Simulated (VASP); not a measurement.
The system is Tb4WO.

```
Tb W O
1.0
     5.09105    0.00000    0.00000
    -2.54552    4.40898    0.00000
     0.00000    0.00000    6.60262
Tb W O
4 1 1
Cartesian
  0.0000 2.9393 1.6188
  0.0000 2.9393 4.9838
  2.5455 1.4697 4.9838
  2.5455 1.4697 1.6188
  0.0000 0.0000 0.0000
  0.0000 0.0000 3.3013
```

The cell was generated, and may not be a known phase.

* Program: VASP 6.6.1
* Task: relaxation of cell and atoms
* Functional: PBE
* Potentials or basis: VASP PAW PBE potentials, release 64 (Tb_3, W_sv, O), 4f in core
* Cutoff: 600 eV
* k mesh: 4 × 4 × 3
* Occupations: gaussian, width 0.2 eV
* Spin: no spin polarisation

At the start: pressure -5.2 GPa; volume 24.70 Å³/atom.

**Question.** How do energy, volume and symmetry change on relaxing?

**Answer.** Over 4 steps the energy falls by 45.8 meV/atom and the volume is 22.52 Å³/atom (-8.8 %); space group P6/mmm (No. 191, to 0.1 Å) before and after.

Step by step:
```csv
step,energy change (eV),largest force (eV/Å),pressure (GPa),volume (Å³)
1,0.0000,0.6188,-5.22,148.20
2,-0.2518,0.0554,1.94,131.61
3,-0.2709,0.1069,0.19,134.79
4,-0.2745,0.0363,0.07,135.12
```

Final structure:
```xyz
6
Lattice="4.9590 0.0000 0.0000 -2.4795 4.2947 0.0000 0.0000 0.0000 6.3444" Properties=species:S:1:pos:R:3 pbc="T T T"
Tb    0.0000    2.8631    1.5275
Tb    0.0000    2.8631    4.8169
Tb    2.4795    1.4316    4.8169
Tb    2.4795    1.4316    1.5275
W    -2.4795    4.2947    0.0000
O     0.0000    0.0000    3.1722
```

Caveat: the run has no spin polarisation; the relaxation stopped at a loose force limit of 0.08 eV/Å, so its end isn't a converged minimum.

Cost: the PBE cell relaxation behind this (6 atoms in its input) took 2.2 min of wall time on one MPI rank of Intel Xeon 6975P-C (Granite Rapids). Command: `mpirun -np 1 vasp_std > vasp.out`. The host was shared, so the time is rough.
